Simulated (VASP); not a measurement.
The system is Si.

```
CELL_PARAMETERS angstrom
0.00000 4.47362 5.46580
2.34172 0.00000 5.46580
2.34172 4.47362 0.00000
ATOMIC_POSITIONS crystal
Si 0.87277 0.12723 0.87277
Si 0.12723 0.87277 0.12723
Si 0.85414 0.85414 0.64586
Si 0.64586 0.64586 0.85414
Si 0.14586 0.14586 0.35414
Si 0.35414 0.35414 0.14586
```

The cell was generated, and may not be a known phase.

| Quantity | Value |
| --- | --- |
| Program | VASP 6.6.1 |
| Task | relaxation of cell and atoms |
| Functional | PBE |
| Potentials or basis | VASP PAW PBE potentials, release 64 (Si) |
| Cutoff | 500 eV |
| k mesh | 4 × 4 × 4 |
| Occupations | gaussian, width 0.1 eV |
| Spin | no spin polarisation |

At the start: pressure 19.6 GPa; volume 19.09 Å³/atom.

Question: How do energy, volume and symmetry change on relaxing?

Answer: Over 15 steps the energy falls by 280.5 meV/atom and the volume is 23.88 Å³/atom (+25.1 %); space group Fmmm (No. 69, to 0.1 Å) before and after.

The path:
```tsv
step	energy change (eV)	largest force (eV/Å)	pressure (GPa)	volume (Å³)
1	0.0000	2.9390	19.57	114.52
2	-0.6097	3.1558	-5.15	157.50
3	-1.3917	0.9200	1.37	135.99
4	-1.3924	0.8614	1.60	135.54
5	-1.5025	0.6150	-0.39	141.53
6	-1.5025	0.6429	-0.43	141.69
7	-1.5676	0.4950	-0.24	142.29
8	-1.6433	0.1499	-0.11	143.45
9	-1.6465	0.0766	-0.17	143.69
10	-1.6660	0.0800	-0.07	143.08
11	-1.6709	0.1449	0.67	141.84
12	-1.6768	0.1042	0.35	142.41
13	-1.6812	0.0243	-0.21	143.87
14	-1.6817	0.0125	-0.05	143.46
15	-1.6829	0.0232	0.06	143.29
```

Final structure:
```yaml
crystal:
  lattice:
    - [0.00000, 5.20524, 5.59831]
    - [2.45865, 0.00000, 5.59831]
    - [2.45865, 5.20524, 0.00000]
  atoms:
    - { symbol: Si, position: [0.88785, 0.11215, 0.88785] }
    - { symbol: Si, position: [0.11215, 0.88785, 0.11215] }
    - { symbol: Si, position: [0.86097, 0.86097, 0.63903] }
    - { symbol: Si, position: [0.63903, 0.63903, 0.86097] }
    - { symbol: Si, position: [0.13903, 0.13903, 0.36097] }
    - { symbol: Si, position: [0.36097, 0.36097, 0.13903] }
```

Caveat: the k points lie up to 0.38 Å⁻¹ apart in the final cell, too coarse for converged energies and pressures of a metal; the volume moved by over 15 % at a fixed basis, so the end points are rough.

Time and hardware: the PBE cell relaxation behind this (6 atoms in its input) took 8.4 min of wall time on one MPI rank of Intel Xeon (Emerald Rapids). The command was `mpirun -np 1 vasp_std > vasp.out`. The host was shared, so the time is rough.
